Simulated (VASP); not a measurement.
# V (P6_3/mmc) in VASP: notebook, part 2 of 2

VASP 6.6.1. Earlier steps stand in the parts before.

## (4) Single point, r2SCAN, collinear spin, ferromagnetic start

This run uses another cell than the first one, of 14.15 Å³/atom.

Contents of POSCAR:

```
V
1.0
    2.6215415862      0.0000000000      0.0000000000
   -1.3107707930      2.2703216106      0.0000000000
    0.0000000000      0.0000000000      4.7546172825
V
2
Direct
    0.3333333333      0.6666666667      0.2500000000
    0.6666666667      0.3333333333      0.7500000000
```

Contents of INCAR.step1:

```
PREC = Accurate ; ENCUT = 520
ISMEAR = -1 ; SIGMA = 0.05
LREAL = False ; LASPH = True
NELM = 150 ; ISPIN = 2
MAGMOM = 2 2 ; LMAXMIX = 4
NBANDS = 24 ; GGA = PE
ALGO = Normal ; EDIFF = 1E-4
LWAVE = True ; LCHARG = False
```

Contents of INCAR.step2:

```
PREC = Accurate ; ENCUT = 520
EDIFF = 1E-6 ; ISMEAR = -1
SIGMA = 0.05 ; LREAL = False
LASPH = True ; NELM = 150
ALGO = Normal ; ISIF = 2
LWAVE = False ; LCHARG = False
ISPIN = 2 ; MAGMOM = 2 2
LORBIT = 11 ; LMAXMIX = 4
METAGGA = R2SCAN ; LMIXTAU = True
NBANDS = 24 ; ISTART = 1
```

Contents of KPOINTS:

```
Automatic mesh
0
Gamma
  12 12 6
```

Potentials or basis: VASP PAW PBE potentials, release 64 (V_sv).

The run is started by

```
$ cat potpaw_PBE.64/V_sv/POTCAR > POTCAR
$ cp INCAR.step1 INCAR
$ mpirun -np 1 vasp_std > vasp.out
$ cp INCAR.step2 INCAR
$ mpirun -np 1 vasp_std > vasp.out
```

OUTCAR:

```text
PREC = Accurate
   ENCUT = 520
   EDIFF = 1E-6
   ISMEAR = -1
   LREAL = False
   LASPH = True
   NELM = 150
   ISIF = 2
   ISPIN = 2
   LORBIT = 11
   METAGGA = R2SCAN
   ISTART = 1

 ion  position               nearest neighbor table
   1  0.333  0.667  0.250-   2 2.82   2 2.82   2 2.82   2 2.82   2 2.82   2 2.82
   2  0.667  0.333  0.750-   1 2.82   1 2.82   1 2.82   1 2.82   1 2.82   1 2.82

  LATTYP: Found a hexagonal cell.
 ALAT       =     2.6215415862
 C/A-ratio  =     1.8136722711

  Lattice vectors:

 A1 = (   2.6215415862,   0.0000000000,   0.0000000000)
 A2 = (  -1.3107707930,   2.2703216106,   0.0000000000)
 A3 = (   0.0000000000,   0.0000000000,   4.7546172825)

Analysis of symmetry for initial positions (statically):
=====================================================================
 Subroutine PRICEL returns:
 Original cell was already a primitive cell.

 Routine SETGRP: Setting up the symmetry group for a
 hexagonal supercell.

 Subroutine GETGRP returns: Found 24 space group operations
 (whereof 12 operations were pure point group operations)
 out of a pool of 24 trial point group operations.

The static configuration has the point symmetry D_3d.
 The point group associated with its full space group is D_6h.

Analysis of symmetry for dynamics (positions and initial velocities):
=====================================================================
 Subroutine PRICEL returns:
 Original cell was already a primitive cell.

 Routine SETGRP: Setting up the symmetry group for a
 hexagonal supercell.

 Subroutine GETGRP returns: Found 24 space group operations
 (whereof 12 operations were pure point group operations)
 out of a pool of 24 trial point group operations.

The dynamic configuration has the point symmetry D_3d.
 The point group associated with its full space group is D_6h.

Analysis of structural, dynamic, and magnetic symmetry:
=====================================================================
[... 153 lines left out ...]
  ext. energy  EPLUGINS =         0.00000000
  ---------------------------------------------------
  free energy    TOTEN  =       -27.72021635 eV

  energy without entropy =      -27.69150410  energy(sigma->0) =      -27.70586023

 E-fermi :   9.4482     XC(G=0): -13.7451

 val. band max:        9.4467526790   @ k =   0.1667   0.0000   0.0000
 cond. band min:       9.4487151106   @ k =   0.0833   0.0833   0.5000
 fundamental gap:      0.0019624316
 Fermi energy:         9.4481846505

 spin component 1

 k-point     1 :       0.0000    0.0000    0.0000
  band No.  band energies     occupation
      1     -57.2176      1.00000
      2     -57.1143      1.00000
      3     -30.1698      1.00000
      4     -29.5498      1.00000
      5     -29.4351      1.00000
      6     -29.4350      1.00000
[... 637 lines left out ...]
     23      24.6729      0.00000
     24      27.0573      0.00000

 [... further k-points ...]

 spin component 2

 k-point     1 :       0.0000    0.0000    0.0000
  band No.  band energies     occupation
      1     -57.2161      1.00000
      2     -57.1128      1.00000
      3     -30.1682      1.00000
      4     -29.5482      1.00000
      5     -29.4335      1.00000
      6     -29.4335      1.00000
[... 637 lines left out ...]
     23      24.6735      0.00000
     24      27.0583      0.00000

 [... further k-points ...]

------------------------ aborting loop because EDIFF is reached ----------------------------------------

  FORCE on cell =-STRESS in cart. coord.  units (eV):
  Direction    XX          YY          ZZ          XY          YZ          ZX
  --------------------------------------------------------------------------------------
  -------------------------------------------------------------------------------------
  Total       -0.9662394     -0.9662394     -1.2091797     -0.0000000      0.0000000      0.0000000
  in kB      -54.7060822    -54.7060822    -68.4607623     -0.0000000      0.0000000      0.0000000
  external PRESSURE =     -59.2909755 kB  Pullay stress =       0.0000000 kB

 VOLUME and BASIS-vectors are now :
 -----------------------------------------------------------------------------
  energy-cutoff  :      520.00
  volume of cell :       28.30
      direct lattice vectors                 reciprocal lattice vectors
     2.621541586  0.000000000  0.000000000     0.381454944  0.220233115  0.000000000
    -1.310770793  2.270321611  0.000000000     0.000000000  0.440466230  0.000000000
     0.000000000  0.000000000  4.754617282     0.000000000  0.000000000  0.210321870

 POSITION                                       TOTAL-FORCE (eV/Angst)
 -----------------------------------------------------------------------------------
     -0.00000      1.51355      1.18865         0.000000      0.000000      0.000000
      1.31077      0.75677      3.56596        -0.000000     -0.000000      0.000000
 -----------------------------------------------------------------------------------
    total drift:                               -0.000000      0.000000     -0.000000

  FREE ENERGIE OF THE ION-ELECTRON SYSTEM (eV)
  ---------------------------------------------------
  free  energy   TOTEN  =       -27.7202163499 eV

  energy  without entropy=      -27.6915041035  energy(sigma->0) =      -27.70586023

 total charge

# of ion       s       p       d       tot
------------------------------------------
    1        2.334   6.214   3.020  11.568
    2        2.334   6.214   3.020  11.568
--------------------------------------------------
tot          4.668  12.429   6.039  23.136

 magnetization (x)

# of ion       s       p       d       tot
------------------------------------------
    1        0.000   0.000   0.001   0.001
    2        0.000   0.000   0.001   0.001
--------------------------------------------------
tot          0.000   0.000   0.002   0.003
```

OSZICAR.step1:

```text
N       E                     dE             d eps       ncg     rms          rms(c)
DAV:   1     0.313004100245E+03    0.31300E+03   -0.15796E+04  7352   0.127E+03
DAV:   2    -0.107091115341E+02   -0.32371E+03   -0.31413E+03  7432   0.418E+02
DAV:   3    -0.191023312931E+02   -0.83932E+01   -0.83642E+01  8624   0.797E+01
DAV:   4    -0.191576843072E+02   -0.55353E-01   -0.55349E-01  7936   0.686E+00
DAV:   5    -0.191584602657E+02   -0.77596E-03   -0.77595E-03  8672   0.747E-01    0.254E+01
DAV:   6    -0.172298903241E+02    0.19286E+01   -0.65697E+00  8016   0.271E+01    0.413E+00
DAV:   7    -0.174330844934E+02   -0.20319E+00   -0.36181E-01  8160   0.556E+00    0.405E+00
DAV:   8    -0.174618530826E+02   -0.28769E-01   -0.14438E-02  7776   0.111E+00    0.153E+00
DAV:   9    -0.174798977011E+02   -0.18045E-01   -0.76775E-03  8016   0.663E-01    0.723E-01
DAV:  10    -0.174898120433E+02   -0.99143E-02   -0.88140E-03  8136   0.605E-01    0.137E-01
DAV:  11    -0.174902446542E+02   -0.43261E-03   -0.44726E-04  7112   0.188E-01    0.717E-02
DAV:  12    -0.174903057944E+02   -0.61140E-04   -0.53673E-05  3928   0.605E-02
   1 F= -.17490306E+02 E0= -.17476690E+02  d E =-.272314E-01  mag=     0.0047
```

Wall time 4.3 min (1 thread of Intel Xeon Platinum 8259CL at 2.50GHz (Skylake/Cascade Lake), shared host); peak memory 0.2 GiB.

Results:

| Quantity | Value |
| --- | --- |
| Free energy | -27.7202 eV |
| Pressure | -5.9 GPa |
| Band gap on the k mesh | zero (filled and empty bands overlap) |
| Net moment | 0.00 μB per cell |
| Valence electrons inside the program's atomic spheres | V 11.57 |

Stress tensor (GPa, compression positive):
```
-5.47  0.00  0.00
 0.00 -5.47  0.00
 0.00  0.00 -6.85
```

Caveat: the cell stands under tension; the moments typed at the start vanished in this run; the PAW data sets were made with another functional, which shifts forces and pressure a little.

## (5) Relaxation of cell and atoms, PBE+D4, collinear spin, ferromagnetic start

This run uses another cell than the first one, of 13.87 Å³/atom.

Contents of INCAR:

```
SYSTEM = V
  ALGO = Normal
  EDIFF = 1E-6
  EDIFFG = -0.01
  ENCUT = 600
  GGA = PE
  IBRION = 2
  ISIF = 3
  ISMEAR = -1
  ISPIN = 2
  IVDW = 13
  LASPH = .TRUE.
  LCHARG = .FALSE.
  LMAXMIX = 4
  LORBIT = 11
  LREAL = .FALSE.
  LWAVE = .FALSE.
  MAGMOM = 2 2
  NELM = 150
  NSW = 60
  PREC = Accurate
  SIGMA = 0.05
```

Contents of KPOINTS:

```
k-points
0
G
  12 12 6
  0 0 0
```

Contents of POSCAR:

```
V
1.0
    2.6042941027      0.0000000000      0.0000000000
   -1.3021470513      2.2553848518      0.0000000000
    0.0000000000      0.0000000000      4.7233360000
V
2
Direct
    0.3333333333      0.6666666667      0.2500000000
    0.6666666667      0.3333333333      0.7500000000
```

The run is started by

```
$ cat potpaw_PBE.64/V_sv/POTCAR > POTCAR
$ mpirun -np 1 vasp_std > vasp.out
```

Run time: 2.4 min. Hardware: 1 thread of Intel Xeon Platinum 8488C (Sapphire Rapids), shared host; peak memory 0.23 GiB.

It converged, with:

```yaml
Free_energy: -18.1424 eV
Relaxed_volume: 13.55 Å³/atom
Relaxed_cell: a = 2.589 Å, b = 2.589 Å, c = 4.671 Å, α = 90.00°, β = 90.00°, γ = 120.00°
Space_group_after_relaxing_to_0.1_Å: P6_3/mmc (No. 194)
Energy_gained_by_relaxing: 4.1 meV/atom
Ionic_steps: 5
Pressure_after_relaxing: 0.1 GPa
Band_gap_on_the_k_mesh: zero (filled and empty bands overlap)
Net_moment: 0.00 μB per cell
Valence_electrons_inside_the_program's_atomic_spheres: V 11.66
Dispersion_energy_per_atom: -0.326 eV
```

Stress tensor (GPa, compression positive):
```
0.11 0.00 0.00
0.00 0.11 0.00
0.00 0.00 0.00
```

Step by step:
| step | energy change (eV) | largest force (eV/Å) | pressure (GPa) | volume (Å³) |
| --- | --- | --- | --- | --- |
| 1 | 0.0000 | 0.0000 | -3.93 | 27.74 |
| 2 | 0.0031 | 0.0000 | 5.11 | 26.40 |
| 3 | -0.0080 | 0.0000 | 0.01 | 27.11 |
| 4 | -0.0080 | 0.0000 | 0.15 | 27.10 |
| 5 | -0.0082 | 0.0000 | 0.07 | 27.11 |

Final structure:
```
V
1.0
     2.58855    0.00000    0.00000
    -1.29427    2.24175    0.00000
     0.00000    0.00000    4.67115
V
2
Direct
  0.33333 0.66667 0.25000
  0.66667 0.33333 0.75000
```

Levels at points of the mesh, in eV from the Fermi level:
Spin up:
```tsv
k point	band 11	band 12	band 13	band 14	band 15	band 16
(0.00, 0.00, 0.00)	-0.58	-0.16	0.33	0.33	0.66	0.66
(0.50, 0.00, 0.00)	-2.79	-0.36	-0.18	0.32	0.60	3.05
(0.00, 0.00, 0.50)	-1.03	-1.03	0.36	0.36	0.36	0.36
(0.50, 0.00, 0.50)	-1.84	-1.84	1.67	1.67	1.68	1.68
```
Spin down:
| k point | band 9 | band 10 | band 11 | band 12 | band 13 | band 14 | band 15 | band 16 | band 17 | band 18 |
| --- | --- | --- | --- | --- | --- | --- | --- | --- | --- | --- |
| (0.00, 0.00, 0.00) | -6.91 | -3.49 | -0.58 | -0.16 | 0.33 | 0.33 | 0.66 | 0.66 | 1.86 | 1.86 |
| (0.50, 0.00, 0.00) | -3.02 | -2.90 | -2.79 | -0.36 | -0.18 | 0.32 | 0.60 | 3.05 | 3.59 | 3.71 |
| (0.00, 0.00, 0.50) | -5.10 | -5.10 | -1.03 | -1.03 | 0.36 | 0.36 | 0.36 | 0.36 | 2.56 | 2.56 |
| (0.50, 0.00, 0.50) | -3.33 | -3.33 | -1.84 | -1.84 | 1.67 | 1.67 | 1.68 | 1.68 | 3.65 | 3.65 |

Caveat: the moments typed at the start vanished in this run.

## (6) The runs side by side

| task | level | cell | cutoff (eV) | gap on the mesh (eV) | pressure (GPa) | moment (μB) |
| --- | --- | --- | --- | --- | --- | --- |
| single point | r2SCAN | a = 2.587, b = 2.587, c = 4.692 Å, angles 90.0, 90.0, 120.0°, 2 atoms | 520 | none | 1.0 | 0.00 |
| single point | r2SCAN | a = 2.604, b = 2.604, c = 4.723 Å, angles 90.0, 90.0, 120.0°, 2 atoms | 520 | none | -2.6 | 0.00 |
| single point | r2SCAN | a = 2.622, b = 2.622, c = 4.755 Å, angles 90.0, 90.0, 120.0°, 2 atoms | 520 | none | -5.9 | 0.00 |
| relaxation of cell and atoms | PBE+D4 | relaxed from a = 2.604, b = 2.604, c = 4.723 Å, angles 90.0, 90.0, 120.0°, 2 atoms | 600 | none | 0.1 | 0.00 |

Alike in all rows: potentials or basis VASP PAW PBE potentials, release 64 (V_sv); spin collinear, ferromagnetic start; k mesh 12 × 12 × 6; smearing fermi-dirac 0.05 eV.

Caveats: the moments typed at the start vanished in this run; the PAW data sets were made with another functional, which shifts forces and pressure a little (at least some runs); the cell stands under tension (at least some runs).

Absolute energies hang on the potentials; compare differences alone.

The gap in the log of VASP goes by the Fermi energy; the results here count the filled bands.